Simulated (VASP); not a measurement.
Set up this calculation in VASP 6.6.1, as the native input.

```
Task                   : single point
Functional             : PBE
Potentials or basis    : VASP PAW PBE potentials, release 64 (B, As)
Cutoff                 : 500 eV
k mesh                 : 4 × 4 × 4
Occupations            : gaussian, width 0.2 eV
Spin                   : no spin polarisation
Dipole correction      : no
Further INCAR settings : ALGO = Normal; EDIFF = 1e-06; NBANDS = 27
```

The structure of B3As5 lies in POSCAR:

```
B3As5
1.0
   -3.9865433216      3.9865433216      3.0072241995
    3.9865433216     -3.9865433216      3.0072241995
    3.9865433216      3.9865433216     -3.0072241995
B As
3 5
Direct
    0.7500000000      0.2500000000      0.5000000000
    0.2500000000      0.7500000000      0.5000000000
    0.0000000000      0.0000000000      0.0000000000
    0.5000000000      0.8262054365      0.3262054365
    0.5000000000      0.1737945635      0.6737945635
    0.8262054365      0.5000000000      0.3262054365
    0.1737945635      0.5000000000      0.6737945635
    0.5000000000      0.5000000000      0.0000000000
```

The cell was generated, and may not be a known phase.

These files were run (other wordings do the same):

INCAR

```
  PREC = Accurate
  ENCUT = 500
  EDIFF = 1E-6
  ISMEAR = 0
  SIGMA = 0.2
  LREAL = F
  LASPH = T
  NELM = 120
  ALGO = Normal
  ISIF = 2
  LWAVE = F
  LCHARG = F
  GGA = PE
  NBANDS = 27
  GGA_COMPAT = F
```

KPOINTS

```
Automatic mesh
0
Gamma
  4 4 4
```

Potentials or basis: VASP PAW PBE potentials, release 64 (B, As).

Run with:

```sh
$ cat potpaw_PBE.64/B/POTCAR potpaw_PBE.64/As/POTCAR > POTCAR
$ mpirun -np 1 vasp_std > vasp.out
```

It gave:

```yaml
Pressure: 0.6 GPa
Largest_force: 0.042 eV/Å
Band_gap_on_the_k_mesh: zero (bands 17 and 18 overlap by 1.60 eV)
```

Run time: 2.2 min on 1 thread of Intel Xeon 8259CL, with other jobs on the host, peak memory 0.33 GiB.
